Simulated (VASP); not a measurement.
Input of a VASP 6.6.1 run:

File INCAR:

```
SYSTEM = Ti8O17
PREC = Accurate
ENCUT = 520
EDIFF = 1E-6
ISMEAR = -1
SIGMA = 0.01
LREAL = .False.
LASPH = .True.
NELM = 120
ALGO = Normal
ISIF = 2
LWAVE = .False.
LCHARG = .True.
GGA = PE
LELF = .True.
LVHAR = .True.
NELECT = 200.0
NBANDS = 117
GGA_COMPAT = .False.
```

Contents of KPOINTS:

```
Automatic mesh
0
Gamma
  1 1 1
  0.25 0.25 0.25
```

File POSCAR:

```
Ti8O17
1.0
    4.6435389800      4.6435389800      0.0000000000
   -4.6435389800      4.6435389800      0.0000000000
    0.0000000000      0.0000000000      5.9273749100
Ti O
8 17
Direct
    0.0422409513      0.5285973231      0.0039981336
    0.4580917006     -0.0287067211      0.0029850139
    0.0267845534     -0.0414060767      0.2468300519
    0.4697657879      0.5430178860      0.2447124137
   -0.0228818074      0.4764231281      0.4916950108
    0.5197411723      0.0199258618      0.4909288155
   -0.0253977137      0.0208124287      0.7581341634
    0.5207827511      0.4773475325      0.7575244646
    0.1946360784      0.4435261805      0.2790823354
    0.6866640991     -0.0030400241      0.2463502562
    0.0052980785      0.1846493915      0.0027052314
    0.5604343110      0.6946959785     -0.0258619259
   -0.0568352048      0.8046550436     -0.0278472450
    0.4949607425      0.3138737457      0.0032535958
    0.3052395545      0.0598675276      0.2762760145
    0.8145506304      0.5026635309      0.2467670579
    0.2069769049      0.4984980894      0.7531717574
    0.6782523320      0.0227430646      0.7573628894
   -0.0189608918      0.1768992798      0.4927629366
    0.5054410171      0.7063868208      0.4973874945
   -0.0001874284      0.7923610798      0.4964035401
    0.5229145951      0.3213157228      0.4934834965
    0.2941541825      0.0009677601      0.7518109290
    0.8227234010      0.4789058790      0.7583031679
    0.2511290608      0.7495207029      0.1247291983
```

Potentials or basis: VASP PAW PBE potentials, release 64 (Ti_sv, O).

Command:

```bash
$ cat potpaw_PBE.64/Ti_sv/POTCAR potpaw_PBE.64/O/POTCAR > POTCAR
$ mpirun -np 1 vasp_std > vasp.out
```

**Question.** Estimate the largest force.

**Answer.** 0.242 eV/Å.

Forces on the atoms (eV/Å):
```
Ti   0.003 -0.091  0.008
Ti  -0.049  0.034  0.018
Ti   0.067  0.072 -0.064
Ti   0.233  0.053  0.041
Ti  -0.014  0.069  0.116
Ti  -0.070  0.098  0.051
Ti   0.146  0.090  0.010
Ti   0.015  0.113 -0.034
O    0.124 -0.073 -0.031
O    0.069 -0.002  0.031
O   -0.111  0.092  0.041
O   -0.041 -0.034 -0.087
O   -0.072 -0.096  0.028
O    0.002 -0.001  0.053
O    0.084 -0.088  0.017
O   -0.076 -0.051 -0.094
O    0.086  0.044 -0.075
O    0.018 -0.061 -0.022
O   -0.100 -0.020 -0.076
O   -0.105 -0.029  0.018
O   -0.068 -0.074  0.088
O   -0.055 -0.046 -0.032
O   -0.007 -0.022 -0.034
O   -0.002 -0.063  0.009
O   -0.076  0.085  0.019
```

Caveat: the cell carries a net charge on a neutralising background, which shifts energy and pressure.

Timing: the PBE single point behind this (25 atoms in its input) took 4.5 min on one MPI rank of Intel Xeon 8481C. The host was shared with other jobs, which can slow a run.
